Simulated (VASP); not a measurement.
# InSe2 (Pmn2_1) in VASP: notebook, part 2 of 2

VASP 6.6.1.

## (3) Single point, PBEsol (atoms displaced along several vibrational modes)

Input file INCAR:

```
SYSTEM = InSe2
PREC = Accurate ; ENCUT = 500
EDIFF = 1E-6 ; ISMEAR = 0
SIGMA = 0.15 ; LREAL = .FALSE.
LASPH = .TRUE. ; NELM = 120
ALGO = Normal ; ISIF = 2
LWAVE = .FALSE. ; LCHARG = .FALSE.
GGA = PS ; NBANDS = 34
GGA_COMPAT = .FALSE.
```

Input file KPOINTS:

```
regular mesh
0
G
  10 10 4
  0 0 0
```

Input file POSCAR:

```
InSe2
1.0
    3.8326248902      0.0000000000      0.0000000000
    0.0000000000      3.8326248902      0.0000000000
    0.0000000000      0.0000000000      9.3391386540
In Se
2 4
Direct
    0.0690665729      0.5000000000      0.7051305665
    0.5690665729      0.0000000000      0.2948694335
    0.0561329767      0.5000000000      0.3669976376
    0.5561329767      0.0000000000      0.6330023624
   -0.1565506715      0.0000000000      0.0192737261
    0.3434493285      0.5000000000     -0.0192737261
```

Potentials or basis: VASP PAW PBE potentials, release 64 (In_d, Se).

Command:

```sh
$ cat potpaw_PBE.64/In_d/POTCAR potpaw_PBE.64/Se/POTCAR > POTCAR
$ mpirun -np 1 vasp_std > vasp.out
```

OUTCAR:

```text
SYSTEM = InSe2
   PREC = Accurate
   ENCUT = 500
   EDIFF = 1E-6
   ISMEAR = 0
   LREAL = .FALSE.
   LASPH = .TRUE.
   NELM = 120
   ISIF = 2
   GGA = PS

 ion  position               nearest neighbor table
   1  0.069  0.500  0.705-   4 2.76   4 2.76   6 2.78   4 2.83   4 2.83   3 3.16
   2  0.569  0.000  0.295-   3 2.76   3 2.76   5 2.78   3 2.83   3 2.83   4 3.16
   3  0.056  0.500  0.367-   2 2.76   2 2.76   2 2.83   2 2.83   1 3.16
   4  0.556  0.000  0.633-   1 2.76   1 2.76   1 2.83   1 2.83   2 3.16
   5  0.843  0.000  0.019-   6 2.73   6 2.73   6 2.73   6 2.73   2 2.78
   6  0.343  0.500  0.981-   5 2.73   5 2.73   5 2.73   5 2.73   1 2.78

  LATTYP: Found a simple tetragonal cell.
 ALAT       =     3.8326248902
 C/A-ratio  =     2.4367473785

  Lattice vectors:

 A1 = (   3.8326248902,   0.0000000000,   0.0000000000)
 A2 = (   0.0000000000,   3.8326248902,   0.0000000000)
 A3 = (   0.0000000000,   0.0000000000,   9.3391386540)

Analysis of symmetry for initial positions (statically):
=====================================================================
 Subroutine PRICEL returns:
 Original cell was already a primitive cell.

 Routine SETGRP: Setting up the symmetry group for a
 simple tetragonal supercell.

 Subroutine GETGRP returns: Found  4 space group operations
 (whereof  2 operations were pure point group operations)
 out of a pool of 16 trial point group operations.

The static configuration has the point symmetry C_1h.
 The point group associated with its full space group is C_2v.

Analysis of symmetry for dynamics (positions and initial velocities):
=====================================================================
 Subroutine PRICEL returns:
 Original cell was already a primitive cell.

 Routine SETGRP: Setting up the symmetry group for a
 simple tetragonal supercell.

 Subroutine GETGRP returns: Found  4 space group operations
[... 132 lines left out ...]
     AMIX_MAG =   1.60;   BMIX_MAG =  1.00
  volume/ion in A,a.u.               =      22.86       154.29
  Fermi-wavevector in a.u.,A,eV,Ry     =   1.169405  2.209855 18.606082  1.367508
  Thomas-Fermi vector in A             =   2.305878
   LORBIT       =      0    0 simple, 1 ext, 2 COOP (PROOUT), +10 PAW based schemes
   GGA     = PS    functional components
   LHFCALC =     F    Hartree Fock is set to
   AEXX    =    0.0000 exact exchange contribution
   IVDW    =     0    specifies the selected vdW correction
   LEPSILON=     F    determine dielectric tensor
   LRPA    =     F    only Hartree local field effects (RPA)
 non-spin polarized calculation
 Gauss-broadening in eV      SIGMA  =   0.15
  energy-cutoff  :      500.00
  volume of cell :      137.18
 maximum number of plane-waves:      3504
   NGX = 13   NGY = 13   NGZ = 35

 number of electron      49.9999988 magnetization

 Free energy of the ion-electron system (eV)
  ---------------------------------------------------
  ext. energy  EPLUGINS =         0.00000000
  ---------------------------------------------------
  free energy    TOTEN  =       -22.90602667 eV

  energy without entropy =      -22.88049958  energy(sigma->0) =      -22.89326312

 E-fermi :   5.7211     XC(G=0): -10.3126

 val. band max:        5.7095120082   @ k =   0.1000   0.0000   0.2500
 cond. band min:       5.7332298229   @ k =   0.3000   0.3000   0.0000
 fundamental gap:      0.0237178147
 Fermi energy:         5.7210892764

 k-point     1 :       0.0000    0.0000    0.0000
  band No.  band energies     occupation
      1      -9.9345      2.00000
      2      -9.0695      2.00000
      3      -8.9769      2.00000
      4      -8.8077      2.00000
      5      -8.8034      2.00000
      6      -8.7509      2.00000
[... 877 lines left out ...]
     33      11.6566      0.00000
     34      11.8987      0.00000

 [... further k-points ...]

------------------------ aborting loop because EDIFF is reached ----------------------------------------

  FORCE on cell =-STRESS in cart. coord.  units (eV):
  Direction    XX          YY          ZZ          XY          YZ          ZX
  --------------------------------------------------------------------------------------
  -------------------------------------------------------------------------------------
  Total       -0.0984064      1.3589395      2.1360373      0.0000000      0.0000000      0.0000000
  in kB       -1.1493029     15.8712545     24.9470940      0.0000000      0.0000000      0.0000000
  external PRESSURE =      13.2230152 kB  Pullay stress =       0.0000000 kB

 VOLUME and BASIS-vectors are now :
 -----------------------------------------------------------------------------
  energy-cutoff  :      500.00
  volume of cell :      137.18
      direct lattice vectors                 reciprocal lattice vectors
     3.832624890  0.000000000  0.000000000     0.260917786  0.000000000  0.000000000
     0.000000000  3.832624890  0.000000000     0.000000000  0.260917786  0.000000000
     0.000000000  0.000000000  9.339138654     0.000000000  0.000000000  0.107076256

 POSITION                                       TOTAL-FORCE (eV/Angst)
 -----------------------------------------------------------------------------------
      0.26471      1.91631      6.58531        -0.095003      0.000000     -0.285043
      2.18102      0.00000      2.75383        -0.095003      0.000000      0.285043
      0.21514      1.91631      3.42744         0.239491      0.000000     -0.039445
      2.13145      0.00000      5.91170         0.239491      0.000000      0.039445
      3.23262      0.00000      0.18000        -0.144488      0.000000     -0.492266
      1.31631      1.91631      9.15914        -0.144488      0.000000      0.492266
 -----------------------------------------------------------------------------------
    total drift:                               -0.001269      0.000000     -0.000007

  FREE ENERGIE OF THE ION-ELECTRON SYSTEM (eV)
  ---------------------------------------------------
  free  energy   TOTEN  =       -22.9060266655 eV

  energy  without entropy=      -22.8804995755  energy(sigma->0) =      -22.89326312
```

stdout:

```text
POSCAR found type information on POSCAR InSe
 POSCAR found :  2 types and       6 ions
 scaLAPACK will be used
 -----------------------------------------------------------------------------
|                                                                             |
|                                                                             |
|     You enforced a specific xc type in the INCAR file but a different       |
|     I HOPE YOU KNOW WHAT YOU ARE DOING!                                     |
|                                                                             |
 -----------------------------------------------------------------------------

 LDA part: xc-table for (Slater+PW92), standard interpolation
 POSCAR, INCAR and KPOINTS ok, starting setup
 FFT: planning ... GRIDC
 FFT: planning ... GRID_SOFT
 FFT: planning ... GRID
 WAVECAR not read
 entering main loop
```

Run time: 6.9 min. Hardware: 1 thread of Oxide Virtual Turin-like, shared host; peak memory 0.45 GiB.

Results:

| Property | Result |
| --- | --- |
| Free energy | -22.9060 eV |
| Pressure | 1.3 GPa |
| Largest force | 0.513 eV/Å |
| Band gap on the k mesh | zero (bands 25 and 26 overlap by 1.91 eV) |

Forces on the atoms (eV/Å):
```
In  -0.095  0.000 -0.285
In  -0.095  0.000  0.285
Se   0.239  0.000 -0.039
Se   0.239  0.000  0.039
Se  -0.144  0.000 -0.492
Se  -0.144  0.000  0.492
```

Levels at points of the mesh, in eV from the Fermi level:
```tsv
k point	band 21	band 22	band 23	band 24	band 25	band 26	band 27	band 28	band 29	band 30
(0.00, 0.00, 0.00)	-2.42	-2.34	-1.84	-1.84	0.08	0.76	2.36	2.53	3.36	4.47
(0.50, 0.00, 0.00)	-2.06	-2.06	-1.01	-1.01	-0.98	-0.98	1.92	1.92	3.03	3.03
(0.00, 0.50, 0.00)	-1.95	-1.95	-1.32	-1.32	-0.97	-0.97	2.28	2.28	2.90	2.90
(0.50, 0.50, 0.00)	-3.95	-3.95	-1.89	-1.89	-0.94	-0.94	2.13	2.13	3.86	3.86
(0.00, 0.00, 0.50)	-2.61	-1.81	-1.74	-0.83	-0.62	0.70	2.09	2.52	2.93	3.41
(0.50, 0.00, 0.50)	-1.78	-1.78	-1.02	-1.02	-0.79	-0.79	1.33	1.33	3.61	3.61
(0.00, 0.50, 0.50)	-1.62	-1.62	-1.18	-1.18	-0.94	-0.94	1.65	1.65	3.38	3.38
(0.50, 0.50, 0.50)	-3.76	-3.76	-2.72	-2.72	-0.67	-0.67	2.58	2.58	4.74	4.74
```

Caveat: the cell differs from its parent crystal (atoms displaced along several vibrational modes); the PAW data sets were made with another functional, which shifts forces and pressure a little; spin-orbit coupling is left out, which moves the levels of the heavy elements.

## (4) Single point, PBEsol (atoms displaced along several vibrational modes)

Input file INCAR:

```
PREC = Accurate ; ENCUT = 500
EDIFF = 1E-6 ; ISMEAR = 0
SIGMA = 0.15 ; LREAL = False
LASPH = True ; NELM = 120
ALGO = Normal ; ISIF = 2
LWAVE = False ; LCHARG = False
GGA = PS ; NBANDS = 34
GGA_COMPAT = False
```

Input file KPOINTS:

```
Automatic mesh
0
Gamma
  10 10 4
```

POSCAR: that of step 3 with these lines changed.

```diff
@@ -12,3 +12,3 @@
     0.5561329767      0.0000000000      0.6330023624
-   -0.1565506715      0.0000000000      0.0192737261
-    0.3434493285      0.5000000000     -0.0192737261
+   -0.1565506715      0.0000000000      0.0038547452
+    0.3434493285      0.5000000000     -0.0038547452
```

Command:

```sh
$ cat potpaw_PBE.64/In_d/POTCAR potpaw_PBE.64/Se/POTCAR > POTCAR
$ mpirun -np 1 vasp_std > vasp.out
```

It took 7.9 min on 1 thread of Oxide Virtual Turin-like, shared host; peak memory 0.45 GiB.

Results (log left out):

```yaml
Free_energy: -22.9322 eV
Pressure: 0.9 GPa
Largest_force: 0.331 eV/Å
Band_gap_on_the_k_mesh: zero (bands 25 and 26 overlap by 1.98 eV)
```

Forces in eV/Å, atoms in the order of the input:
```
In   0.020  0.000 -0.024
In   0.020  0.000  0.024
Se   0.188  0.000 -0.058
Se   0.188  0.000  0.058
Se  -0.208  0.000  0.257
Se  -0.208  0.000 -0.257
```

Stress tensor (GPa, compression positive):
```
0.04 0.00 0.00
0.00 1.70 0.00
0.00 0.00 0.85
```

Levels at points of the mesh, in eV from the Fermi level:
| k point | band 23 | band 24 | band 25 | band 26 | band 27 | band 28 |
| --- | --- | --- | --- | --- | --- | --- |
| (0.00, 0.00, 0.00) | -1.86 | -1.84 | 0.19 | 0.76 | 2.84 | 2.91 |
| (0.50, 0.00, 0.00) | -1.40 | -1.40 | -1.03 | -1.03 | 1.95 | 1.95 |
| (0.00, 0.50, 0.00) | -1.57 | -1.57 | -1.02 | -1.02 | 2.05 | 2.05 |
| (0.50, 0.50, 0.00) | -1.76 | -1.76 | -1.05 | -1.05 | 2.79 | 2.79 |
| (0.00, 0.00, 0.50) | -1.75 | -0.93 | -0.25 | 0.79 | 2.10 | 2.90 |
| (0.50, 0.00, 0.50) | -1.04 | -1.04 | -0.96 | -0.96 | 1.29 | 1.29 |
| (0.00, 0.50, 0.50) | -1.14 | -1.14 | -0.97 | -0.97 | 1.38 | 1.38 |
| (0.50, 0.50, 0.50) | -2.70 | -2.70 | -0.64 | -0.64 | 3.19 | 3.19 |

Caveat: the cell differs from its parent crystal (atoms displaced along several vibrational modes); the PAW data sets were made with another functional, which shifts forces and pressure a little; spin-orbit coupling is left out, which moves the levels of the heavy elements.

## (5) Summary

```tsv
cell	gap on the mesh (eV)	pressure (GPa)	largest force (eV/Å)
as given, atomic positions A	none	0.1	0.05
as given, atomic positions B	none	1.3	0.51
as given, atomic positions C	none	0.9	0.33
```

Alike in all rows: task single point; level PBEsol; potentials or basis VASP PAW PBE potentials, release 64 (In_d, Se); no spin polarisation; k mesh 10 × 10 × 4; cutoff (eV) 500; smearing gaussian 0.15 eV.

Caveats: the PAW data sets were made with another functional, which shifts forces and pressure a little; spin-orbit coupling is left out, which moves the levels of the heavy elements.

Total energies depend on the potentials used, so only differences within one code and one set of settings carry meaning.

The gap in the log of VASP goes by the Fermi energy; the results here count the filled bands.